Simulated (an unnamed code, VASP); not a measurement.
Ag: VASP beside the unnamed code

The input INCAR:

```
  PREC = Accurate
  ENCUT = 520
  EDIFF = 1E-7
  ISMEAR = 0
  SIGMA = 0.15
  LREAL = False
  LASPH = True
  NELM = 60
  ALGO = Fast
  ISIF = 2
  LWAVE = False
  LCHARG = False
  GGA = PS
  NBANDS = 18
```

The input KPOINTS:

```
Automatic mesh
0
Gamma
  24 24 14
```

File POSCAR:

```
Ag
1.0
    3.0964276819      0.0000000000      0.0000000000
   -1.5482138409      2.6815850335      0.0000000000
    0.0000000000      0.0000000000      5.0659721232
Ag
2
Direct
    0.3333333333      0.6666666667      0.2500000000
    0.6666666667      0.3333333333      0.7500000000
```

Input for the unnamed code:

```yaml
crystal:
  lattice:
    - [3.0964276819, 0.0, 0.0]
    - [-1.5482138409, 2.6815850335, 0.0]
    - [0.0, 0.0, 5.0659721232]
  atoms:
    - { symbol: Ag, position: [0.3333333333, 0.6666666667, 0.25] }
    - { symbol: Ag, position: [0.6666666667, 0.3333333333, 0.75] }
basis:
  ecutwfc: 420
kpoints:
  mp_grid: { grid: [24, 24, 14] }
hamiltonian:
  xc: pbesol
scf:
  occupations: { method: gaussian, width: 0.15 }
output:
  forces: true
  stress: true
  eigenvalues: true
```

Change from the starting cell: strain +0.080 along x and y, +0.080 along z, atoms carried along.

Alike in both runs: task single point; functional PBEsol; k mesh 24 × 24 × 14; occupations gaussian, width 0.15 eV; no spin polarisation.

```csv
,VASP,unnamed code
version,VASP 6.6.1,unnamed code
potentials or method,"VASP PAW PBE potentials, release 64 (Ag)","scalar-relativistic, plane waves, PAW"
plane-wave cutoff (eV),520,420
valence electrons in the cell,22,38
```

```csv
,VASP,unnamed code,unnamed code less VASP
gap on the k mesh at the Fermi level (eV),none,none,-
pressure (GPa),-14.1,-14.1,+0.04
"traceless stress, the component that is largest in VASP (GPa)",0.21,0.21,+0.002
```

VASP's potentials were made for PBE, not for PBEsol. A gap of «none» marks a metal or a gap that the smearing closes. VASP's potentials hold 22 valence electrons a cell and the unnamed code's 38, so a difference there can come from the potentials and not from the codes.

Cost of the runs:

- unnamed code: 9.7 s of wall time on 2 threads of an Arm Neoverse V1, started by `dft run input.yaml --threads 2 --pin off --max-ram 5120MiB --backend cpu --events-out ev --progress --plain --runs-dir out`.

Each time is that of a single run on a host shared with other jobs, which can slow it. A time includes anything else that the run computed. The unnamed code was a development build. These times show the scale of the cost.
